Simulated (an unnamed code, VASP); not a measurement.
## Two plane-wave programs on SnO2

POSCAR

```
SnO2
1.0
    3.2305760000      0.0000000000      0.0000000000
   -1.6152880000      2.7977610000      0.0000000000
    0.0000000000      0.0000000000     10.7905620000
Sn O
2 4
Direct
    0.0000000000      0.0000000000      0.5000000000
    0.0000000000      0.0000000000      0.0000000000
    0.6666666667      0.3333333333      0.4058620000
    0.6666666667      0.3333333333      0.0941380000
    0.3333333333      0.6666666667      0.5941380000
    0.3333333333      0.6666666667      0.9058620000
```

INCAR.step1

```
SYSTEM = SnO2
PREC = Accurate
ENCUT = 520
ISMEAR = 0
SIGMA = 0.01
LREAL = .FALSE.
LASPH = .TRUE.
NELM = 80
NBANDS = 35
GGA = PE
ALGO = Normal
EDIFF = 1E-4
LWAVE = .TRUE.
LCHARG = .FALSE.
```

Contents of INCAR.step2:

```
SYSTEM = SnO2
PREC = Accurate
ENCUT = 520
EDIFF = 1E-7
ISMEAR = 0
SIGMA = 0.01
LREAL = .FALSE.
LASPH = .TRUE.
NELM = 80
ALGO = Normal
ISIF = 2
LWAVE = .FALSE.
LCHARG = .TRUE.
METAGGA = R2SCAN
LMIXTAU = .TRUE.
LELF = .TRUE.
LVHAR = .TRUE.
NBANDS = 35
ISTART = 1
```

The input KPOINTS:

```
regular mesh
0
G
  6 6 2
  0 0 0
```

Input for the unnamed code:

```yaml
crystal:
  lattice:
    - [3.230576, 0.0, 0.0]
    - [-1.615288, 2.797761, 0.0]
    - [0.0, 0.0, 10.790562]
  atoms:
    - { symbol: Sn, position: [0.0, 0.0, 0.5] }
    - { symbol: Sn, position: [0.0, 0.0, 0.0] }
    - { symbol: O, position: [0.6666666666666666, 0.3333333333333333, 0.405862] }
    - { symbol: O, position: [0.6666666666666666, 0.3333333333333333, 0.094138] }
    - { symbol: O, position: [0.3333333333333333, 0.6666666666666666, 0.594138] }
    - { symbol: O, position: [0.3333333333333333, 0.6666666666666666, 0.905862] }
basis:
  ecutwfc: 530.0
kpoints:
  mp_grid:
    grid: [6, 6, 2]
hamiltonian:
  xc: r2scan
  pseudopotentials:
    kind: paw
scf:
  convergence:
    dr2_threshold: 1.0e-10
  occupations:
    method: fixed
output:
  forces: true
  stress: true
```

Alike in both runs: task single point; functional r2SCAN; k mesh 6 × 6 × 2; no spin polarisation.

```csv
,VASP,unnamed code
version,VASP 6.6.1,unnamed code
potentials or method,"VASP PAW PBE potentials, release 64 (Sn_d, O), cutoff 520 eV","plane waves, PAW"
occupations,"gaussian, width 0.01 eV",fixed
valence electrons in the cell,52,52
```

The unnamed code gave:

- pressure (GPa): -6.1
- traceless stress, the component that is largest in VASP (GPa): 2.18
- rms of the force components (eV/Å): 0.298

Task: Which values does VASP return?

Result: Pressure (GPa): -5.3; traceless stress, the component that is largest in VASP (GPa): 1.71; rms of the force components (eV/Å): 0.260.

VASP's potentials were made for PBE, not for r2SCAN. Atom by atom the forces differ by 0.037 eV/Å (rms over components).
